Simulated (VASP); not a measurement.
# ScAl5 (P-6m2) in VASP: notebook, part 2 of 2

VASP 6.6.1. The steps go on from the part before.

## 3. Single point, PBE

This run uses another cell than the first one, of 17.90 Å³/atom.

Input file INCAR:

```
SYSTEM = ScAl5
PREC = Accurate
ENCUT = 520
EDIFF = 1E-6
ISMEAR = 0
SIGMA = 0.1
LREAL = .False.
LASPH = .True.
NELM = 100
ALGO = Fast
ISIF = 2
LWAVE = .False.
LCHARG = .False.
GGA = PE
NBANDS = 22
```

Input file KPOINTS:

```
Automatic mesh
0
Gamma
  6 6 2
  0 0 0
```

Input file POSCAR:

```
ScAl5
1.0
    2.9669440791     -0.0000000030      0.0000000000
   -1.4834720369      2.5694489456      0.0000000000
    0.0000000000      0.0000000000     14.0915215609
Sc Al
1 5
Direct
    0.6666666667      0.3333333333      0.5000000000
    0.3333333333      0.6666666667      0.6729645468
    0.3333333333      0.6666666667      0.0000000000
    0.3333333333      0.6666666667      0.3270354532
    0.6666666667      0.3333333333      0.8332817075
    0.6666666667      0.3333333333      0.1667182925
```

Potentials or basis: VASP PAW PBE potentials, release 64 (Sc_sv, Al).

On the command line:

```bash
> cat potpaw_PBE.64/Sc_sv/POTCAR potpaw_PBE.64/Al/POTCAR > POTCAR
> mpirun -np 1 vasp_std > vasp.out
```

OUTCAR:

```text
SYSTEM = ScAl5
   PREC = Accurate
   ENCUT = 520
   EDIFF = 1E-6
   ISMEAR = 0
   LREAL = .False.
   LASPH = .True.
   NELM = 100
   ISIF = 2
   GGA = PE

 ion  position               nearest neighbor table
   1  0.667  0.333  0.500-   2 2.98   4 2.98   2 2.98   4 2.98   2 2.98   4 2.98
   2  0.333  0.667  0.673-   5 2.84   5 2.84   5 2.84   1 2.98   1 2.98   1 2.98
   3  0.333  0.667  0.000-   5 2.91   6 2.91   5 2.91   6 2.91   5 2.91   6 2.91
   4  0.333  0.667  0.327-   6 2.84   6 2.84   6 2.84   1 2.98   1 2.98   1 2.98
   5  0.667  0.333  0.833-   2 2.84   2 2.84   2 2.84   3 2.91   3 2.91   3 2.91
   6  0.667  0.333  0.167-   4 2.84   4 2.84   4 2.84   3 2.91   3 2.91   3 2.91

  LATTYP: Found a hexagonal cell.
 ALAT       =     2.9669440791
 C/A-ratio  =     4.7495069625

  Lattice vectors:

 A1 = (   2.9669440791,  -0.0000000030,   0.0000000000)
 A2 = (  -1.4834720369,   2.5694489456,   0.0000000000)
 A3 = (   0.0000000000,   0.0000000000,  14.0915215609)

Analysis of symmetry for initial positions (statically):
=====================================================================
 Subroutine PRICEL returns:
 Original cell was already a primitive cell.

 Routine SETGRP: Setting up the symmetry group for a
 hexagonal supercell.

 Subroutine GETGRP returns: Found 12 space group operations
 (whereof 12 operations were pure point group operations)
 out of a pool of 24 trial point group operations.

The static configuration has the point symmetry D_3h.

Analysis of symmetry for dynamics (positions and initial velocities):
=====================================================================
 Subroutine PRICEL returns:
 Original cell was already a primitive cell.

 Routine SETGRP: Setting up the symmetry group for a
 hexagonal supercell.

 Subroutine GETGRP returns: Found 12 space group operations
[... 121 lines left out ...]
  volume/ion in A,a.u.               =      17.90       120.82
  Fermi-wavevector in a.u.,A,eV,Ry     =   1.020227  1.927950 14.161806  1.040863
  Thomas-Fermi vector in A             =   2.153785
   LORBIT       =      0    0 simple, 1 ext, 2 COOP (PROOUT), +10 PAW based schemes
   GGA     = PE    functional components
   LHFCALC =     F    Hartree Fock is set to
   AEXX    =    0.0000 exact exchange contribution
   IVDW    =     0    specifies the selected vdW correction
   LEPSILON=     F    determine dielectric tensor
   LRPA    =     F    only Hartree local field effects (RPA)
 non-spin polarized calculation
 RMM-DIIS sequential band-by-band and
 Gauss-broadening in eV      SIGMA  =   0.10
  energy-cutoff  :      520.00
  volume of cell :      107.43
 maximum number of plane-waves:      2945
 NGX is ok and might be reduce to    24

 number of electron      26.0000002 magnetization

 Free energy of the ion-electron system (eV)
  ---------------------------------------------------
  ext. energy  EPLUGINS =         0.00000000
  ---------------------------------------------------
  free energy    TOTEN  =       -25.27895596 eV

  energy without entropy =      -25.26554899  energy(sigma->0) =      -25.27225248

 E-fermi :   6.9491     XC(G=0): -10.1267

 val. band max:        6.9072624453   @ k =   0.1667   0.1667   0.5000
 cond. band min:       6.9713357873   @ k =   0.3333   0.3333   0.0000
 fundamental gap:      0.0640733420
 Fermi energy:         6.9490584928

 k-point     1 :       0.0000    0.0000    0.0000
  band No.  band energies     occupation
      1     -42.0401      2.00000
      2     -20.8085      2.00000
      3     -20.2729      2.00000
      4     -20.2729      2.00000
      5      -3.5431      2.00000
      6      -2.9433      2.00000
[... 339 lines left out ...]
     21       9.0665      0.00000
     22       9.1081      0.00000

------------------------ aborting loop because EDIFF is reached ----------------------------------------

  FORCE on cell =-STRESS in cart. coord.  units (eV):
  Direction    XX          YY          ZZ          XY          YZ          ZX
  --------------------------------------------------------------------------------------
  -------------------------------------------------------------------------------------
  Total        0.0822136      0.0822136      0.0520156      0.0000000      0.0000000      0.0000000
  in kB        1.2261601      1.2261601      0.7757778      0.0000000      0.0000000      0.0000000
  external PRESSURE =       1.0760327 kB  Pullay stress =       0.0000000 kB

 VOLUME and BASIS-vectors are now :
 -----------------------------------------------------------------------------
  energy-cutoff  :      520.00
  volume of cell :      107.43
      direct lattice vectors                 reciprocal lattice vectors
     2.966944079 -0.000000003  0.000000000     0.337047135  0.194594253  0.000000000
    -1.483472037  2.569448946  0.000000000     0.000000000  0.389188508  0.000000000
     0.000000000  0.000000000 14.091521561     0.000000000  0.000000000  0.070964657

 POSITION                                       TOTAL-FORCE (eV/Angst)
 -----------------------------------------------------------------------------------
      1.48347      0.85648      7.04576         0.000000     -0.000000      0.000000
      0.00000      1.71297      9.48309        -0.000000     -0.000000      0.012708
      0.00000      1.71297      0.00000         0.000000      0.000000      0.000000
      0.00000      1.71297      4.60843        -0.000000     -0.000000     -0.012708
      1.48347      0.85648     11.74221         0.000000      0.000000      0.002258
      1.48347      0.85648      2.34931         0.000000      0.000000     -0.002258
 -----------------------------------------------------------------------------------
    total drift:                               -0.000000      0.000000      0.000000

  FREE ENERGIE OF THE ION-ELECTRON SYSTEM (eV)
  ---------------------------------------------------
  free  energy   TOTEN  =       -25.2789559645 eV

  energy  without entropy=      -25.2655489950  energy(sigma->0) =      -25.27225248
```

OSZICAR:

```text
N       E                     dE             d eps       ncg     rms          rms(c)
DAV:   1     0.165253547062E+03    0.16525E+03   -0.11018E+04   640   0.103E+03
DAV:   2    -0.165951396671E+02   -0.18185E+03   -0.17662E+03   616   0.289E+02
DAV:   3    -0.257603904848E+02   -0.91653E+01   -0.85517E+01   944   0.614E+01
DAV:   4    -0.260708099656E+02   -0.31042E+00   -0.30472E+00   874   0.104E+01
DAV:   5    -0.260777096181E+02   -0.68997E-02   -0.68935E-02   882   0.169E+00    0.778E+00
RMM:   6    -0.253672233993E+02    0.71049E+00   -0.11489E+00   716   0.102E+01    0.283E+00
RMM:   7    -0.253078682007E+02    0.59355E-01   -0.10574E+00   877   0.539E+00    0.106E+00
RMM:   8    -0.253016647647E+02    0.62034E-02   -0.64647E-02   877   0.188E+00    0.656E-01
RMM:   9    -0.252813040698E+02    0.20361E-01   -0.13745E-02   897   0.677E-01    0.378E-01
RMM:  10    -0.252790974030E+02    0.22067E-02   -0.32786E-03   911   0.393E-01    0.121E-01
RMM:  11    -0.252790435194E+02    0.53884E-04   -0.94059E-04   944   0.189E-01    0.691E-02
RMM:  12    -0.252789613259E+02    0.82193E-04   -0.14376E-04   881   0.978E-02    0.419E-02
RMM:  13    -0.252789687708E+02   -0.74448E-05   -0.10866E-04   876   0.520E-02    0.236E-02
RMM:  14    -0.252789555423E+02    0.13228E-04   -0.22170E-05   822   0.463E-02    0.123E-02
RMM:  15    -0.252789559645E+02   -0.42216E-06   -0.51836E-06   712   0.177E-02
   1 F= -.25278956E+02 E0= -.25272252E+02  d E =-.134070E-01
```

stdout:

```text
POSCAR found type information on POSCAR ScAl
 POSCAR found :  2 types and       6 ions
 scaLAPACK will be used
 LDA part: xc-table for (Slater+PW92), standard interpolation
 POSCAR, INCAR and KPOINTS ok, starting setup
 FFT: planning ... GRIDC
 FFT: planning ... GRID_SOFT
 FFT: planning ... GRID
 WAVECAR not read
 entering main loop
```

Wall time 35 s (1 thread of AMD EPYC 9R45 (Zen 5), shared host); peak memory 0.21 GiB.

What came out:

- Free energy: -25.2790 eV
- Pressure: 0.1 GPa
- Largest force: 0.013 eV/Å
- Band gap on the k mesh: zero (bands 13 and 14 overlap by 3.27 eV)

Forces in eV/Å, atoms in the order of the input:
```
Sc   0.000  0.000  0.000
Al   0.000  0.000  0.013
Al   0.000  0.000  0.000
Al   0.000  0.000 -0.013
Al   0.000  0.000  0.002
Al   0.000  0.000 -0.002
```

Caveat: the k points lie up to 0.41 Å⁻¹ apart, too coarse for converged energies and pressures of a metal.

The gap in the log of VASP goes by the Fermi energy; the results here count the filled bands.